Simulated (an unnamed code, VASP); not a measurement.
**One calculation of TiB2, two programs**

```xyz
3
Lattice="-1.6969 2.1166 2.3511 1.6969 -2.1166 2.3511 1.6969 2.1166 -2.3511" Properties=species:S:1:pos:R:3 pbc="T T T"
Ti    0.0000    0.0000    0.0000
B     1.6969    0.0000    1.5512
B     0.0000    2.1166    0.7999
```

Alike in both runs: functional PBE; k mesh 18 × 18 × 18; occupations gaussian, width 0.1 eV; no spin polarisation.

The unnamed code relaxed the structure, and its values are those at the end. VASP's run is a single point on that final structure, the one shown.

|  | VASP | unnamed code |
| --- | --- | --- |
| version | VASP 6.6.1 | unnamed code |
| potentials or method | VASP PAW PBE potentials, release 64 (Ti_sv, B) | scalar-relativistic, plane waves, PAW |
| plane-wave cutoff (eV) | 520 | 420 |
| valence electrons in the cell | 18 | 18 |

|  | VASP | unnamed code | unnamed code less VASP |
| --- | --- | --- | --- |
| gap on the k mesh at the Fermi level (eV) | none | none | - |
| pressure (GPa) | 0.1 | 0.0 | -0.07 |
| rms of the force components (eV/Å) | 0.011 | 0.002 | -0.0086 |

A gap of «none» marks a metal or a gap that the smearing closes.

How long it took:

- unnamed code: 48 s of wall time on 1 thread of an Intel Xeon 6975P-C (Granite Rapids), started by `dft run input.yaml --threads 1 --pin off --max-ram 2560MiB --backend cpu --events-out ev --progress --plain --runs-dir out`.

Each run was timed once on a host shared with other jobs, which can slow it. The unnamed code's time covers its whole relaxation, of 4 steps. The unnamed code was a development build. These times show the scale of the cost.
